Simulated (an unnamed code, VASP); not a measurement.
One calculation of CuO, two programs

```xyz
2
Lattice="2.5526 0.0000 0.0000 0.0000 2.5526 0.0000 0.0000 0.0000 2.5526" Properties=species:S:1:pos:R:3 pbc="T T T"
Cu    0.0000    0.0000    0.0000
O     1.2763    1.2763    1.2763
```

Alike in both runs: task single point; functional PBEsol; k mesh 7 × 7 × 7; occupations gaussian, width 0.05 eV; collinear spin; Hubbard terms Cu d U = 4.0 eV.

```csv
,VASP,unnamed code
version,VASP 6.6.1,unnamed code
potentials or method,"VASP PAW PBE potentials, release 64 (Cu_sv_GW, O_h)","scalar-relativistic, plane waves, PAW"
plane-wave cutoff (eV),1340,420
valence electrons in the cell,25,25
```

The unnamed code gave:

| Quantity | Value |
| --- | --- |
| gap on the k mesh at the Fermi level (eV) | none |
| pressure (GPa) | 15.0 |
| net moment per atom (μB) | 0.50 |
| size of the moment on the site where the two differ most (μB) | 0.63 |

Problem. Which values does VASP return?

Solution. gap on the k mesh at the Fermi level (eV): none; pressure (GPa): 9.7; net moment per atom (μB): 0.50; size of the moment on the site where the two differ most (μB): 0.39.

VASP's potentials were made for PBE, not for PBEsol. Site moments also hang on the region over which each program counts them. The programs project onto different local orbitals, so the same U acts differently, and such runs can settle in different states. A gap of «none» marks a metal or a gap that the smearing closes. The unnamed code's warnings: filled band counts differ across k points.

Time and hardware:

|  | VASP | unnamed code |
| --- | --- | --- |
| wall time | not given | 1.3 s |
| run on | 1 core | 2 threads |
| processor | AMD EPYC 7R13 (Zen 3) | Arm Neoverse V2 |
| launch command | `mpirun -np 1 vasp_std > vasp.out` | `dft run input.yaml --threads 2 --pin off --max-ram 3072MiB --backend cpu --events-out ev --progress --plain --runs-dir out` |

Each time is that of a single run on a shared host, so it is rough. A time includes anything else that the run computed. The unnamed code was a development build.
